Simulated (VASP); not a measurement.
Wanted: the native input for a VASP 6.6.1 run.

```
Task                   : single point
Functional             : PBE
Potentials or basis    : VASP PAW PBE potentials, release 64 (Sc_sv, B, P)
Cutoff                 : 500 eV
k mesh                 : 6 × 6 × 2
Occupations            : gaussian, width 0.1 eV
Spin                   : no spin polarisation
Dipole correction      : no
Further INCAR settings : ALGO = Normal; EDIFF = 1e-06; NBANDS = 32
```

The structure of Sc3BP2 lies in POSCAR:

```
Sc3BP2
1.0
    3.6532917155      0.0000000000      0.0000000000
   -1.8266458578      3.1638434331      0.0000000000
    0.0000000000      0.0000000000      9.0793025428
Sc B P
3 1 2
Direct
    0.6666666667      0.3333333333      0.8435625543
    0.3333333333      0.6666666667      0.1564374457
    0.0000000000      0.0000000000      0.5000000000
    0.0000000000      0.0000000000      0.0000000000
    0.3333333333      0.6666666667      0.6728685927
    0.6666666667      0.3333333333      0.3271314073
```

The input as run:

INCAR

```
PREC = Accurate
ENCUT = 500
EDIFF = 1E-6
ISMEAR = 0
SIGMA = 0.1
LREAL = F
LASPH = T
NELM = 120
ALGO = Normal
ISIF = 2
LWAVE = F
LCHARG = F
GGA = PE
NBANDS = 32
GGA_COMPAT = F
```

KPOINTS

```
regular mesh
0
Gamma
  6 6 2
```

Potentials or basis: VASP PAW PBE potentials, release 64 (Sc_sv, B, P).

Run with:

```console
$ cat potpaw_PBE.64/Sc_sv/POTCAR potpaw_PBE.64/B/POTCAR potpaw_PBE.64/P/POTCAR > POTCAR
$ mpirun -np 1 vasp_std > vasp.out
```

Results of the run:

The pressure is 0.1 GPa, the largest force is 0.169 eV/Å and the band gap on the k mesh is zero (bands 23 and 24 overlap by 1.93 eV).

It took 74 s on 1 thread of Intel Xeon 8481C, on a shared host, peak memory 0.23 GiB.
